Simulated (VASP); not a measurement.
A run of VASP 6.6.1 is set up as follows.

The input INCAR:

```
SYSTEM = C41O
PREC = Accurate
ENCUT = 520
EDIFF = 1E-6
ISMEAR = 0
SIGMA = 0.05
LREAL = Auto
LASPH = .True.
NELM = 60
ALGO = Normal
ISIF = 2
LWAVE = .False.
LCHARG = .True.
LDIPOL = .True.
IDIPOL = 3
DIPOL = 0.5 0.5 0.285
GGA = PE
IVDW = 12
LELF = .True.
LVHAR = .True.
LVACPOTAV = .True.
NBANDS = 112
LUSENCCL = .False.
```

The input KPOINTS:

```
regular mesh
0
Gamma
  4 4 1
  0 0 0
```

File POSCAR:

```
C41O
1.0
    7.2946484380      0.0000000000      0.0000000000
   -3.3317658956      7.8620301879      0.0000000000
    0.0000000000      0.0000000000     23.5809581711
C O
41 1
Direct
    0.2500899670      0.1666966556      0.1696283913
    0.2500899670      0.6666966556      0.1696283913
    0.7500899670      0.1666966556      0.1696283913
    0.7500899670      0.6666966556      0.1696283913
    0.2499100331      0.3333033444      0.1696283913
    0.2499100331      0.8333033444      0.1696283913
    0.7499100330      0.3333033444      0.1696283913
    0.7499100331      0.8333033444      0.1696283913
    0.2500899670      0.4166966557      0.2218942371
    0.2500899670      0.9166966557      0.2218942371
    0.7500899670      0.4166966557      0.2218942371
    0.7500899670      0.9166966557      0.2218942371
    0.2499100331      0.0833033444      0.2218942371
    0.2499100331      0.5833033444      0.2218942371
    0.7499100331      0.0833033444      0.2218942371
    0.7499100331      0.5833033444      0.2218942371
    0.2500106166      0.1676584830      0.2741412246
    0.2500106166      0.6676584830      0.2741412246
    0.7500106166      0.1676584830      0.2741412246
    0.7500106166      0.6676584830      0.2741412246
    0.2499893834      0.3323415170      0.2741412246
    0.2499893834      0.8323415170      0.2741412246
    0.7499893834      0.3323415170      0.2741412246
    0.7499893834      0.8323415170      0.2741412246
    0.2500643137      0.4183240206      0.3266192408
    0.2500643137      0.9183240206      0.3266192408
    0.7500643137      0.4183240206      0.3266192408
    0.7500643137      0.9183240206      0.3266192408
    0.2499356863      0.0816759794      0.3266192408
    0.2499356863      0.5816759794      0.3266192408
    0.7499356863      0.0816759794      0.3266192408
    0.7499356863      0.5816759794      0.3266192408
    0.2498811848      0.1772167637      0.3744953071
    0.2498811848      0.6772167637      0.3744953071
    0.7498811848      0.1772167637      0.3744953071
    0.7498811848      0.6772167637      0.3744953071
    0.2501188152      0.3227832363      0.3744953071
    0.2501188152      0.8227832363      0.3744953071
    0.7501188152      0.3227832363      0.3744953071
    0.7501188152      0.8227832363      0.3744953071
    0.6248811848      0.1772167637      0.5377626337
    0.6248811848      0.1772167637      0.4889944712
```

Potentials or basis: VASP PAW PBE potentials, release 64 (C, O).

Run with:

```sh
$ cat potpaw_PBE.64/C/POTCAR potpaw_PBE.64/O/POTCAR > POTCAR
$ mpirun -np 1 vasp_std > vasp.out
```

What does it give for the band gap on the k mesh?

0.01 eV (least direct gap 0.03 eV).

Estimate the dispersion energy per atom.

-0.113 eV.

What does it give for the largest force?

6.696 eV/Å.

Forces on the atoms (eV/Å):
```
C   -2.574  6.074  1.104
C   -2.575  6.073  1.103
C   -2.579  6.081  1.101
C   -2.573  6.075  1.104
C    2.574 -6.074  1.103
C    2.574 -6.073  1.104
C    2.580 -6.080  1.101
C    2.573 -6.075  1.104
C   -0.161  0.380 -1.156
C   -0.161  0.380 -1.157
C   -0.163  0.373 -1.155
C   -0.161  0.380 -1.158
C    0.161 -0.380 -1.156
C    0.161 -0.380 -1.157
C    0.159 -0.378 -1.155
C    0.161 -0.381 -1.159
C    0.003 -0.005  0.018
C    0.002 -0.005  0.018
C   -0.004 -0.005  0.002
C    0.001 -0.001  0.018
C   -0.003  0.005  0.018
C   -0.002  0.005  0.018
C   -0.011  0.011 -0.001
C   -0.001  0.002  0.017
C    0.002  0.020 -0.012
C    0.003  0.022 -0.011
C    0.031 -0.023 -0.003
C    0.007  0.022 -0.017
C    0.000 -0.021 -0.009
C   -0.002 -0.021 -0.012
C   -0.013  0.002  0.019
C    0.003 -0.021 -0.014
C    0.036 -0.083  0.051
C    0.037 -0.083  0.051
C    0.089 -0.006 -0.178
C    0.033 -0.081  0.048
C   -0.035  0.083  0.054
C   -0.037  0.085  0.052
C    0.006  0.108 -0.089
C   -0.035  0.082  0.052
C    0.016  0.008 -0.694
O   -0.121 -0.098  1.030
```

Cost: the PBE+D3(BJ) single point behind this (42 atoms in its input) took 5.2 min of wall time on one NVIDIA H100 GPU, with one MPI rank of AMD EPYC 7R13 (Zen 3). The host and GPU were shared with other jobs.
